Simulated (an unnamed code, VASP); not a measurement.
Be3I2: VASP beside the unnamed code

```
CELL_PARAMETERS angstrom
3.53888 0.00000 0.00000
0.00000 3.53888 0.00000
0.00000 0.00000 12.41263
ATOMIC_POSITIONS crystal
Be 0.00000 0.00000 0.00000
Be 0.50000 0.50000 0.50000
Be 0.00000 0.00000 0.50000
I 0.50000 0.00000 0.87384
I 0.00000 0.50000 0.12616
```

Change from the starting cell: ordered vacancies on the cation sites of antifluorite (P-4m2, No. 115).

Alike in both runs: functional PBE; k mesh 10 × 10 × 4; occupations gaussian, width 0.1 eV; no spin polarisation.

The unnamed code relaxed the structure, and its values are those at the end. VASP's run is a single point on that final structure, the one shown.

```csv
,VASP,unnamed code
version,VASP 6.6.1,unnamed code
potentials or method,"VASP PAW PBE potentials, release 64 (Be, I)","scalar-relativistic, plane waves, PAW"
plane-wave cutoff (eV),520,420
valence electrons in the cell,20,40
```

VASP gave:

| Property | Result |
| --- | --- |
| gap on the k mesh at the Fermi level (eV) | none |
| pressure (GPa) | 0.0 |
| rms of the force components (eV/Å) | 0.005 |

Task: What did the unnamed code give for the same quantities?

Result: gap on the k mesh at the Fermi level (eV): none; pressure (GPa): 0.0; rms of the force components (eV/Å): 0.000.

A gap of «none» marks a metal or a gap that the smearing closes. VASP's potentials hold 20 valence electrons a cell and the unnamed code's 40, so a difference there can come from the potentials and not from the codes.

Spin-orbit coupling is off throughout.

Cost of the runs:

- unnamed code: 6.5 min of wall time on 1 thread of an Arm Neoverse V1, started by `dft run input.yaml --threads 1 --pin off --max-ram 2048MiB --backend cpu --events-out ev --progress --plain --runs-dir out`.

Each time is that of a single run on a host shared with other jobs, which can slow it. The unnamed code's time covers its whole relaxation, of 15 steps. The unnamed code was a development build. These times show the scale of the cost.
